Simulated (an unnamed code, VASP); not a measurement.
# One calculation of ScPt3, two programs

Contents of INCAR:

```
ALGO = Normal ; EDIFF = 1E-6
ENCUT = 500 ; GGA = PS
GGA_COMPAT = F ; ISIF = 2
ISMEAR = 0 ; LASPH = T
LCHARG = T ; LELF = T
LREAL = F ; LVHAR = T
LWAVE = F ; NBANDS = 28
NELM = 120 ; PREC = Accurate
SIGMA = 0.05
```

The input KPOINTS:

```
k-points
0
Gamma
  8 8 8
```

The input POSCAR:

```
ScPt3
1.0
    3.9805721824      0.0000000000      0.0000000000
    0.0000000000      3.9805721824      0.0000000000
    0.0000000000      0.0000000000      3.9805721824
Sc Pt
1 3
Direct
    0.0000000000      0.0000000000      0.0000000000
    0.0000000000      0.5000000000      0.5000000000
    0.5000000000      0.5000000000      0.0000000000
    0.5000000000      0.0000000000      0.5000000000
```

Input for the unnamed code:

```yaml
crystal:
  lattice:
    - [3.9805721824, 0.0, 0.0]
    - [0.0, 3.9805721824, 0.0]
    - [0.0, 0.0, 3.9805721824]
  atoms:
    - { symbol: Sc, position: [0.0, 0.0, 0.0] }
    - { symbol: Pt, position: [0.0, 0.5, 0.5] }
    - { symbol: Pt, position: [0.5, 0.5, 0.0] }
    - { symbol: Pt, position: [0.5, 0.0, 0.5] }
basis:
  ecutwfc: 420
  ecutrho_ratio: 4
kpoints:
  mp_grid: { grid: [8, 8, 8] }
hamiltonian:
  xc: pbesol
scf:
  occupations: { method: gaussian, width: 0.05 }
output:
  forces: true
  stress: true
  eigenvalues: true
```

Alike in both runs: task single point; functional PBEsol; k mesh 8 × 8 × 8; occupations gaussian, width 0.05 eV; no spin polarisation.

|  | VASP | unnamed code |
| --- | --- | --- |
| version | VASP 6.6.1 | unnamed code |
| potentials or method | VASP PAW PBE potentials, release 64 (Sc_sv, Pt) | scalar-relativistic, plane waves, PAW |
| plane-wave cutoff (eV) | 500 | 420 |
| valence electrons in the cell | 41 | 65 |

```csv
,VASP,unnamed code,unnamed code less VASP
gap on the k mesh at the Fermi level (eV),none,none,-
pressure (GPa),-4.7,-4.7,+0.01
```

VASP's potentials were made for PBE, not for PBEsol. A gap of «none» marks a metal or a gap that the smearing closes. VASP's potentials hold 41 valence electrons a cell and the unnamed code's 65, so a difference there can come from the potentials and not from the codes.

Spin-orbit coupling is off throughout.

Time and hardware:

|  | unnamed code | VASP |
| --- | --- | --- |
| wall time | 1.4 s | not given |
| run on | 4 threads | 1 core |
| processor | Arm Neoverse V1 | Intel Xeon 8481C |
| launch command | `dft run input.yaml --threads 4 --pin off --max-ram 8192MiB --backend cpu --events-out ev --progress --plain --runs-dir out` | `mpirun -np 1 vasp_std > vasp.out` |

Each time is that of a single run on a host shared with other jobs, which can slow it. A time includes anything else that the run computed. The unnamed code was a development build.
